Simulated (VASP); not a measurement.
CdO:

```
CELL_PARAMETERS angstrom
0.00000 2.31775 2.31775
2.31775 0.00000 2.31775
2.31775 2.31775 0.00000
ATOMIC_POSITIONS crystal
Cd 0.00000 0.00000 0.00000
O 0.50000 0.50000 0.50000
```

Base run:

```yaml
Program: VASP 6.6.1
Functional: revPBE
Dispersion: D4
Potentials_or_basis: VASP PAW PBE potentials, release 64 (Cd, O)
Cutoff: 600 eV
k_mesh: 10 × 10 × 10
Occupations: fermi-dirac, width 0.05 eV
Spin: no spin polarisation
```

Its results: band gap on the k mesh zero (bands 9 and 10 overlap by 0.30 eV); pressure 10.7 GPa.

Task: The run is repeated on the same cell with these changes: functional from revPBE to BLYP; dispersion from D4 to none. What comes out?

Result: Band gap on the k mesh zero (bands 9 and 10 overlap by 0.19 eV); pressure 21.2 GPa.

Several settings changed at once.

Caveats: the cell stands under pressure; semilocal functionals underestimate gaps, so a narrow gap can read as zero; the PAW data sets were made with another functional, which shifts forces and pressure a little.

Wall time of the runs with 2 atoms in the input: revPBE+D4 single point, 18 s on one MPI rank of AMD EPYC 9R14 (Zen 4); BLYP single point, 43 s on one MPI rank of AMD EPYC 7R43 (Zen 3). The times give a sense of scale, and aren't a controlled comparison. The hosts were shared with other jobs.
